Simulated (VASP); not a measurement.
# SiC in VASP: a series of runs

The runs below take SiC through single point, with r2SCAN.

Everything below comes from runs of VASP 6.6.1. Logs are shortened: lines on timing, memory, paths and dates and some standing lists are left out, and cuts for length are marked.

**1. The cell of the first run**

The cell holds a slab with vacuum, 2 atoms: a = 3.162 Å, b = 3.162 Å, c = 28.000 Å, α = 90.00°, β = 90.00°, γ = 120.00°.

**2. Single point, r2SCAN**

File POSCAR:

```
SiC
1.0
    3.1620000000      0.0000000000      0.0000000000
   -1.5810000000      2.7383723268      0.0000000000
    0.0000000000      0.0000000000     28.0000000000
C Si
1 1
Direct
    0.3333333333      0.6666666667      0.5127500000
    0.6666666667      0.3333333333      0.4872500000
```

File INCAR.step1:

```
SYSTEM = SiC
ALGO = Normal ; DIPOL = 0.5 0.5 0.500
EDIFF = 1E-5 ; ENCUT = 580
GGA = PE ; GGA_COMPAT = .False.
IDIPOL = 3 ; ISMEAR = 0
LASPH = .True. ; LCHARG = .False.
LDIPOL = .True. ; LREAL = .False.
LWAVE = .True. ; NBANDS = 11
NELM = 120 ; NELMDL = -8
PREC = Accurate ; SIGMA = 0.02
```

File INCAR.step2:

```
SYSTEM = SiC
ALGO = Normal ; DIPOL = 0.5 0.5 0.500
EDIFF = 1E-6 ; ENCUT = 580
GGA_COMPAT = .False. ; IDIPOL = 3
ISIF = 2 ; ISMEAR = 0
ISTART = 1 ; LASPH = .True.
LCHARG = .True. ; LDIPOL = .True.
LELF = .True. ; LMIXTAU = .True.
LREAL = .False. ; LVACPOTAV = .True.
LVHAR = .True. ; LWAVE = .False.
METAGGA = R2SCAN ; NBANDS = 11
NELM = 120 ; PREC = Accurate
SIGMA = 0.02
```

File KPOINTS:

```
k-points
0
Gamma
  9 9 1
  0 0 0
```

Potentials or basis: VASP PAW PBE potentials, release 64 (C, Si).

On the command line:

```
> cat potpaw_PBE.64/C/POTCAR potpaw_PBE.64/Si/POTCAR > POTCAR
> cp INCAR.step1 INCAR
> mpirun -np 1 vasp_std > vasp.out
> cp INCAR.step2 INCAR
> mpirun -np 1 vasp_std > vasp.out
```

OUTCAR:

```text
SYSTEM = SiC
   EDIFF = 1E-6
   ENCUT = 580
   ISIF = 2
   ISMEAR = 0
   ISTART = 1
   LASPH = .True.
   LREAL = .False.
   METAGGA = R2SCAN
   NELM = 120
   PREC = Accurate

 ion  position               nearest neighbor table
   1  0.333  0.667  0.513-   2 1.96   2 1.96   2 1.96
   2  0.667  0.333  0.487-   1 1.96   1 1.96   1 1.96

  LATTYP: Found a hexagonal cell.
 ALAT       =     3.1620000000
 C/A-ratio  =     8.8551549652

  Lattice vectors:

 A1 = (   3.1620000000,   0.0000000000,   0.0000000000)
 A2 = (  -1.5810000000,   2.7383723268,   0.0000000000)
 A3 = (   0.0000000000,   0.0000000000,  28.0000000000)

Analysis of symmetry for initial positions (statically):
=====================================================================
 Subroutine PRICEL returns:
 Original cell was already a primitive cell.

 Routine SETGRP: Setting up the symmetry group for a
 hexagonal supercell.

 Subroutine GETGRP returns: Found  6 space group operations
 (whereof  6 operations were pure point group operations)
 out of a pool of 24 trial point group operations.

The static configuration has the point symmetry C_3v.

Analysis of symmetry for dynamics (positions and initial velocities):
=====================================================================
 Subroutine PRICEL returns:
 Original cell was already a primitive cell.

 Routine SETGRP: Setting up the symmetry group for a
 hexagonal supercell.

 Subroutine GETGRP returns: Found  6 space group operations
 (whereof  6 operations were pure point group operations)
 out of a pool of 24 trial point group operations.

The dynamic configuration has the point symmetry C_3v.

 Subroutine INISYM returns: Found  6 space group operations
 (whereof  6 operations are pure point group operations),
 and found     1 'primitive' translations

----------------------------------------------------------------------------------------

                                     Primitive cell

  volume of cell :     242.4445

  direct lattice vectors                    reciprocal lattice vectors
     3.162000000  0.000000000  0.000000000     0.316255534  0.182590218  0.000000000
    -1.581000000  2.738372327  0.000000000     0.000000000  0.365180436  0.000000000
     0.000000000  0.000000000 28.000000000     0.000000000  0.000000000  0.035714286

  length of vectors
     3.162000000  3.162000000 28.000000000     0.365180436  0.365180436  0.035714286

  position of ions in fractional coordinates (direct lattice)
     0.333333333  0.666666667  0.512750000
     0.666666667  0.333333333  0.487250000

  ion indices of the primitive-cell ions
   primitive index   ion index
                 1           1
                 2           2

----------------------------------------------------------------------------------------

 KPOINTS: k-points

Automatic generation of k-mesh.
 Grid dimensions read from file:
 generate k-points for:    9    9    1

 Generating k-lattice:

  Cartesian coordinates                     Fractional coordinates (reciprocal lattice)
     0.035139504  0.020287802  0.000000000     0.111111111  0.000000000  0.000000000
     0.000000000  0.040575604  0.000000000     0.000000000  0.111111111  0.000000000
     0.000000000  0.000000000  0.035714286     0.000000000  0.000000000  1.000000000

  Length of vectors
     0.040575604  0.040575604  0.035714286

  Shift w.r.t. Gamma in fractional coordinates (k-lattice)
     0.000000000  0.000000000  0.000000000

 Subroutine IBZKPT returns following result:
 ===========================================

 Found     12 irreducible k-points:

 Following reciprocal coordinates:
            Coordinates               Weight
  0.000000  0.000000  0.000000      1.000000
  0.111111 -0.000000  0.000000      6.000000
  0.222222 -0.000000  0.000000      6.000000
  0.333333 -0.000000  0.000000      6.000000
  0.444444 -0.000000  0.000000      6.000000
  0.111111  0.111111  0.000000      6.000000
  0.222222  0.111111  0.000000     12.000000
  0.333333  0.111111  0.000000     12.000000
  0.444444  0.111111  0.000000      6.000000
  0.222222  0.222222  0.000000      6.000000
  0.333333  0.222222  0.000000     12.000000
  0.333333  0.333333  0.000000      2.000000
   k-points           NKPTS =     12   k-points in BZ     NKDIM =     12   number of bands    NBANDS=     11
   number of dos      NEDOS =    301   number of ions     NIONS =      2
   total plane-waves  NPLWV = 175616
   dimension x,y,z NGX =    28 NGY =   28 NGZ =  224
   dimension x,y,z NGXF=    56 NGYF=   56 NGZF=  448
   ions per type =               1   1
   NGX,Y,Z   is equivalent  to a cutoff of  14.72, 14.72, 13.30 a.u.
   NGXF,Y,Z  is equivalent  to a cutoff of  29.44, 29.44, 26.60 a.u.
 SYSTEM =  SiC
   PREC   = accura    normal or accurate (medium, high low for compatibility)
   ISTART =      1    job   : 0-new  1-cont  2-samecut
   ICHARG =      0    charge: 1-file 2-atom 10-const
   ISPIN  =      1    spin polarized calculation?
   LNONCOLLINEAR =      F non collinear calculations
   LSORBIT =      F    spin-orbit coupling
   LASPH  =      T    aspherical Exc in radial PAW
   ENCUT  =  580.0 eV  42.63 Ry    6.53 a.u.   6.21  6.21 54.98*2*pi/ulx,y,z
   NELM   =    120;   NELMIN=  2; NELMDL=  0     # of ELM steps
   EDIFF  = 0.1E-05   stopping-criterion for ELM
   LREAL  =      F    real-space projection
[... 7 lines left out ...]
   TEBEG  =    0.0;   TEEND  =   0.0 temperature during run
   PSTRESS=    0.0 pullay stress
   NELECT =       8.0000    total number of electrons
   NUPDOWN=      -1.0000    fix difference up-down
   EMIN   =  10.00;   EMAX   =-10.00  energy-range for DOS
   EFERMI =   0.00;   METHOD = LEGACY
   ISMEAR =     0;   SIGMA  =   0.02  broadening in eV -4-tet -1-fermi 0-gaus
   EFERMI_NEDOS =   21; number of points for ismear=-14 and -15
   IALGO  =     38    algorithm
   IMIX   =      4    mixing-type and parameters
     AMIX     =   0.40;   BMIX     =  1.00
     AMIX_MAG =   1.60;   BMIX_MAG =  1.00
  volume/ion in A,a.u.               =     121.22       818.05
  Fermi-wavevector in a.u.,A,eV,Ry     =   0.525090  0.992277  3.751397  0.275720
  Thomas-Fermi vector in A             =   1.545151
   LORBIT       =      0    0 simple, 1 ext, 2 COOP (PROOUT), +10 PAW based schemes
   METAGGA = R2SCAN    functional components
   LHFCALC =     F    Hartree Fock is set to
   AEXX    =    0.0000 exact exchange contribution
   IVDW    =     0    specifies the selected vdW correction
   LEPSILON=     F    determine dielectric tensor
   LRPA    =     F    only Hartree local field effects (RPA)
 non-spin polarized calculation
 Gauss-broadening in eV      SIGMA  =   0.02
  energy-cutoff  :      580.00
  volume of cell :      242.44
 maximum number of plane-waves:      7729
 NGX is ok and might be reduce to    28
   NGX = 13   NGY = 13   NGZ =109

 number of electron       8.0000000 magnetization

 dipolmoment           0.000000      0.000000      0.099583 electrons x Angstroem

 Free energy of the ion-electron system (eV)
  ---------------------------------------------------
  ext. energy  EPLUGINS =         0.00000000
  ---------------------------------------------------
  free energy    TOTEN  =       -16.45011080 eV

  energy without entropy =      -16.45011080  energy(sigma->0) =      -16.45011080

 E-fermi :  -3.9923     XC(G=0):  -1.5869

 val. band max:       -4.1411748436   @ k =   0.0000   0.0000   0.0000
 cond. band min:      -3.1534695074   @ k =   0.3333   0.3333   0.0000
 fundamental gap:      0.9877053361
 Fermi energy:        -3.9922645116

 k-point     1 :       0.0000    0.0000    0.0000
  band No.  band energies     occupation
      1     -17.6118      2.00000
      2      -8.5405      2.00000
      3      -4.1412      2.00000
      4      -4.1412      2.00000
      5      -2.5667      0.00000
      6       0.2165      0.00000
      7       0.6806      0.00000
      8       1.5149      0.00000
      9       2.2283      0.00000
     10       2.5480      0.00000
     11       2.8435      0.00000

 k-point     2 :       0.1111   -0.0000    0.0000
  band No.  band energies     occupation
      1     -17.4087      2.00000
      2      -8.3563      2.00000
      3      -5.1363      2.00000
      4      -4.4015      2.00000
      5      -2.3569      0.00000
      6       0.4650      0.00000
      7       0.9319      0.00000
      8       1.7759      0.00000
      9       2.4681      0.00000
     10       2.7458      0.00000
     11       3.0284      0.00000

 k-point     3 :       0.2222   -0.0000    0.0000
  band No.  band energies     occupation
      1     -16.8154      2.00000
      2      -8.0485      2.00000
      3      -6.8411      2.00000
      4      -4.9603      2.00000
      5      -2.0331      0.00000
      6       1.1363      0.00000
      7       1.5122      0.00000
      8       1.7880      0.00000
      9       2.5191      0.00000
     10       3.2062      0.00000
     11       3.4786      0.00000

 k-point     4 :       0.3333   -0.0000    0.0000
  band No.  band energies     occupation
      1     -15.9030      2.00000
      2      -9.4766      2.00000
      3      -6.5284      2.00000
      4      -5.4813      2.00000
      5      -2.0761      0.00000
      6       0.5011      0.00000
      7       2.2190      0.00000
      8       2.7126      0.00000
      9       3.3906      0.00000
     10       4.0864      0.00000
     11       4.4480      0.00000

 k-point     5 :       0.4444   -0.0000    0.0000
  band No.  band energies     occupation
      1     -14.9612      2.00000
      2     -11.0049      2.00000
      3      -5.7772      2.00000
      4      -5.4917      2.00000
      5      -2.8914      0.00000
      6       0.0432      0.00000
      7       2.9327      0.00000
      8       4.2290      0.00000
      9       4.6705      0.00000
     10       5.3453      0.00000
     11       5.3719      0.00000

 k-point     6 :       0.1111    0.1111    0.0000
  band No.  band energies     occupation
      1     -17.0101      2.00000
      2      -8.0627      2.00000
      3      -6.3351      2.00000
      4      -5.0179      2.00000
      5      -2.0990      0.00000
      6       0.9383      0.00000
      7       1.3978      0.00000
      8       2.2124      0.00000
      9       2.6185      0.00000
     10       2.9554      0.00000
     11       3.3837      0.00000

 k-point     7 :       0.2222    0.1111    0.0000
  band No.  band energies     occupation
      1     -16.2510      2.00000
      2      -8.6323      2.00000
      3      -6.7971      2.00000
      4      -5.8535      2.00000
      5      -1.9196      0.00000
      6       1.4433      0.00000
      7       1.9677      0.00000
      8       2.3701      0.00000
      9       3.1409      0.00000
     10       3.7088      0.00000
     11       4.0209      0.00000

 k-point     8 :       0.3333    0.1111    0.0000
  band No.  band energies     occupation
      1     -15.2738      2.00000
      2     -10.2794      2.00000
      3      -6.4871      2.00000
      4      -5.7872      2.00000
      5      -2.3988      0.00000
      6       0.7782      0.00000
      7       2.9541      0.00000
      8       3.6145      0.00000
      9       4.1865      0.00000
     10       4.4042      0.00000
     11       4.9497      0.00000

 k-point     9 :       0.4444    0.1111    0.0000
  band No.  band energies     occupation
      1     -14.6720      2.00000
      2     -11.1551      2.00000
      3      -6.6664      2.00000
      4      -5.0470      2.00000
      5      -3.0856      0.00000
      6       0.5803      0.00000
      7       3.5009      0.00000
      8       4.4506      0.00000
      9       5.0206      0.00000
     10       5.4893      0.00000
     11       5.6373      0.00000

 k-point    10 :       0.2222    0.2222    0.0000
  band No.  band energies     occupation
      1     -15.4009      2.00000
      2      -9.7022      2.00000
      3      -7.1902      2.00000
      4      -5.9411      2.00000
      5      -2.1403      0.00000
      6       1.4861      0.00000
      7       2.7879      0.00000
      8       3.3461      0.00000
      9       3.8267      0.00000
     10       4.5396      0.00000
     11       5.2044      0.00000

 k-point    11 :       0.3333    0.2222    0.0000
  band No.  band energies     occupation
      1     -14.5671      2.00000
      2     -10.7031      2.00000
      3      -7.9597      2.00000
      4      -4.9105      2.00000
      5      -2.8376      0.00000
      6       0.9601      0.00000
      7       3.5091      0.00000
      8       4.8380      0.00000
      9       5.1462      0.00000
     10       5.4992      0.00000
     11       6.0989      0.00000

 k-point    12 :       0.3333    0.3333    0.0000
  band No.  band energies     occupation
      1     -14.2236      2.00000
      2     -10.7530      2.00000
      3      -8.7192      2.00000
      4      -4.3393      2.00000
      5      -3.1535      0.00000
      6       0.6593      0.00000
      7       3.7067      0.00000
      8       6.0748      0.00000
      9       6.6156      0.00000
     10       6.6438      0.00000
     11       6.9076      0.00000

------------------------ aborting loop because EDIFF is reached ----------------------------------------

  FORCE on cell =-STRESS in cart. coord.  units (eV):
  Direction    XX          YY          ZZ          XY          YZ          ZX
  --------------------------------------------------------------------------------------
  -------------------------------------------------------------------------------------
  Total       -3.1282706     -3.1282706     -3.5083785      0.0000000      0.0000000      0.0000000
  in kB      -20.6729522    -20.6729522    -23.1848682      0.0000000      0.0000000      0.0000000
  external PRESSURE =     -21.5102575 kB  Pullay stress =       0.0000000 kB

 VOLUME and BASIS-vectors are now :
 -----------------------------------------------------------------------------
  energy-cutoff  :      580.00
  volume of cell :      242.44
      direct lattice vectors                 reciprocal lattice vectors
     3.162000000  0.000000000  0.000000000     0.316255534  0.182590218  0.000000000
    -1.581000000  2.738372327  0.000000000     0.000000000  0.365180436  0.000000000
     0.000000000  0.000000000 28.000000000     0.000000000  0.000000000  0.035714286

 POSITION                                       TOTAL-FORCE (eV/Angst)
 -----------------------------------------------------------------------------------
     -0.00000      1.82558     14.35700         0.000000      0.000000     -4.898406
      1.58100      0.91279     13.64300        -0.000000     -0.000000      4.898406
 -----------------------------------------------------------------------------------
    total drift:                                0.000000      0.000000     -0.000059

  FREE ENERGIE OF THE ION-ELECTRON SYSTEM (eV)
  ---------------------------------------------------
  free  energy   TOTEN  =       -16.4501107954 eV

  energy  without entropy=      -16.4501107954  energy(sigma->0) =      -16.45011080

 vacuum level on the upper side and lower side of the slab         2.203         0.122
```

It took 2.9 min on 1 thread of Intel Xeon 6975P-C (Granite Rapids), shared host; peak memory 0.46 GiB.

What came out:

```yaml
Free_energy: -16.4501 eV
Largest_force: 4.898 eV/Å
Band_gap_on_the_k_mesh: 0.99 eV (least direct gap 1.19 eV)
```

Forces in eV/Å, atoms in the order of the input:
```
C    0.000  0.000 -4.898
Si   0.000  0.000  4.898
```

Caveat: the PAW data sets were made with another functional, which shifts forces and pressure a little.

**3. Single point, r2SCAN**

File POSCAR:

```
SiC
1.0
    3.1620000000      0.0000000000      0.0000000000
   -1.5810000000      2.7383723268      0.0000000000
    0.0000000000      0.0000000000     28.0000000000
C Si
1 1
Direct
    0.3333333333      0.6666666667      0.5178571429
    0.6666666667      0.3333333333      0.4821428571
```

File INCAR.step1:

```
SYSTEM = SiC
  PREC = Accurate
  ENCUT = 580
  ISMEAR = 0
  SIGMA = 0.02
  LREAL = .False.
  LASPH = .True.
  NELM = 120
  LDIPOL = .True.
  IDIPOL = 3
  DIPOL = 0.5 0.5 0.500
  NBANDS = 11
  GGA = PE
  ALGO = Normal
  EDIFF = 1E-5
  LWAVE = .True.
  LCHARG = .False.
  GGA_COMPAT = .False.
  NELMDL = -8
```

File INCAR.step2:

```
SYSTEM = SiC
  PREC = Accurate
  ENCUT = 580
  EDIFF = 1E-6
  ISMEAR = 0
  SIGMA = 0.02
  LREAL = .False.
  LASPH = .True.
  NELM = 120
  ALGO = Normal
  ISIF = 2
  LWAVE = .False.
  LCHARG = .False.
  LDIPOL = .True.
  IDIPOL = 3
  DIPOL = 0.5 0.5 0.500
  METAGGA = R2SCAN
  LMIXTAU = .True.
  NBANDS = 11
  ISTART = 1
  GGA_COMPAT = .False.
```

File KPOINTS:

```
regular mesh
0
Gamma
  9 9 1
  0 0 0
```

Potentials or basis: VASP PAW PBE potentials, release 64 (C, Si).

On the command line:

```
> cat potpaw_PBE.64/C/POTCAR potpaw_PBE.64/Si/POTCAR > POTCAR
> cp INCAR.step1 INCAR
> mpirun -np 1 vasp_std > vasp.out
> cp INCAR.step2 INCAR
> mpirun -np 1 vasp_std > vasp.out
```

It took 2.9 min on 1 thread of Intel Xeon 6975P-C (Granite Rapids), shared host; peak memory 0.45 GiB.

The run converged. Its results:

| Quantity | Value |
| --- | --- |
| Free energy | -14.7951 eV |
| Largest force | 5.994 eV/Å |
| Band gap on the k mesh | zero (bands 4 and 5 overlap by 0.50 eV) |

Forces on the atoms (eV/Å):
```
C    0.000  0.000 -5.994
Si   0.000  0.000  5.994
```

Levels at points of the mesh, in eV from the Fermi level:
```csv
k point,band 1,band 2,band 3,band 4,band 5,band 6,band 7,band 8
"(0.00, 0.00, 0.00)",-13.44,-5.52,0.28,0.41,0.41,3.82,4.28,5.12
```

Caveat: the PAW data sets were made with another functional, which shifts forces and pressure a little.

The gap in the log of VASP goes by the Fermi energy; the results here count the filled bands.